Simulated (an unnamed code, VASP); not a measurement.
# One calculation of In4PtSe, two programs

```
In Pt Se
1.0
     4.72963    0.00000    0.00000
     0.00000    4.72963    0.00000
     0.00000    0.00000    7.13584
In Pt Se
4 1 1
Direct
  0.50000 0.00000 0.78009
  0.00000 0.50000 0.21991
  0.50000 0.00000 0.21991
  0.00000 0.50000 0.78009
  0.00000 0.00000 0.00000
  0.50000 0.50000 0.50000
```

Change from the starting cell: species swapped into the Na4TeSe type (P4/mmm, No. 123).

Alike in both runs: functional PBE; k mesh 8 × 8 × 6; occupations gaussian, width 0.1 eV; no spin polarisation.

The unnamed code relaxed the structure, and its values are those at the end. VASP's run is a single point on that final structure, the one shown.

```csv
,VASP,unnamed code
version,VASP 6.6.1,unnamed code
potentials or method,"VASP PAW PBE potentials, release 64 (In_d, Pt, Se)","scalar-relativistic, plane waves, PAW"
plane-wave cutoff (eV),500,420
valence electrons in the cell,68,86
```

```tsv
	VASP	unnamed code	unnamed code less VASP
gap on the k mesh at the Fermi level (eV)	none	none	-
pressure (GPa)	0.0	0.0	+0.01
```

A gap of «none» marks a metal or a gap that the smearing closes. With one functional, cell and mesh, what is left measures potentials, basis and numerics. VASP's potentials hold 68 valence electrons a cell and the unnamed code's 86, so a difference there can come from the potentials and not from the codes.

Neither program's run includes spin-orbit coupling.

How long it took:

|  | unnamed code | VASP |
| --- | --- | --- |
| wall time | 233 s | not given |
| run on | 1 thread | 1 core |
| processor | Intel Xeon Platinum 8259CL (Skylake/Cascade Lake) | virtual AMD Turin |
| launch command | `dft run input.yaml --threads 1 --pin off --max-ram 2560MiB --backend cpu --events-out ev --progress --plain --runs-dir out` | `mpirun -np 1 vasp_std > vasp.out` |

Each run was timed once on a host shared with other jobs, which can slow it. The unnamed code's time covers its whole relaxation, of 6 steps. The unnamed code was a development build.
